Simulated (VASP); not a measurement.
Set up this calculation in VASP 6.6.1, as the native input.

| Property | Result |
| --- | --- |
| Task | relaxation of cell and atoms |
| Functional | PBE |
| Dispersion | D4 |
| Potentials or basis | VASP PAW PBE potentials, release 64 (Pt, S) |
| Cutoff | 500 eV |
| k mesh | 12 × 12 × 6 |
| Occupations | fermi-dirac, width 0.02 eV |
| Spin | no spin polarisation |
| Dipole correction | no |
| Further INCAR settings | ALGO = Normal; EDIFF = 1e-07; IBRION = 2; EDIFFG = -0.005; NSW = 80; ISIF = 3 |

The structure of PtS2 lies in POSCAR:

```
PtS2
1.0
    3.5834054633      0.0000000000      0.0000000000
   -1.7917027317      3.1033201632      0.0000000000
    0.0000000000      0.0000000000      4.6603561620
Pt S
1 2
Direct
    0.0000000000      0.0000000000      0.0000000000
    0.6666666667      0.3333333333      0.7412158372
    0.3333333333      0.6666666667      0.2587841628
```

These files were run (other wordings do the same):

INCAR

```
SYSTEM = PtS2
PREC = Accurate
ENCUT = 500
EDIFF = 1E-7
ISMEAR = -1
SIGMA = 0.02
LREAL = .False.
LASPH = .True.
NELM = 120
ALGO = Normal
ISIF = 3
LWAVE = .False.
LCHARG = .False.
GGA = PE
IVDW = 13
IBRION = 2
NSW = 80
EDIFFG = -0.005
GGA_COMPAT = .False.
NELMIN = 4
```

KPOINTS

```
regular mesh
0
Gamma
  12 12 6
  0 0 0
```

Potentials or basis: VASP PAW PBE potentials, release 64 (Pt, S).

Run with:

```console
$ cat potpaw_PBE.64/Pt/POTCAR potpaw_PBE.64/S/POTCAR > POTCAR
$ mpirun -np 1 vasp_std > vasp.out
```

Results of the run:

* Relaxed volume: 17.35 Å³/atom
* Relaxed cell: a = 3.580 Å, b = 3.580 Å, c = 4.692 Å, α = 90.00°, β = 90.00°, γ = 120.00°
* Space group after relaxing (to 0.1 Å): P-3m1 (No. 164)
* Energy gained by relaxing: 0.1 meV/atom
* Ionic steps: 9
* Pressure after relaxing: 0.0 GPa
* Band gap on the k mesh: 0.15 eV (least direct gap 0.93 eV)
* Dispersion energy per atom: -0.463 eV

Caveat: spin-orbit coupling is left out, which moves the levels of the heavy elements.

Wall time 8.5 min on 1 thread of Oxide Virtual Turin-like Processor, on a shared host, peak memory 0.2 GiB.
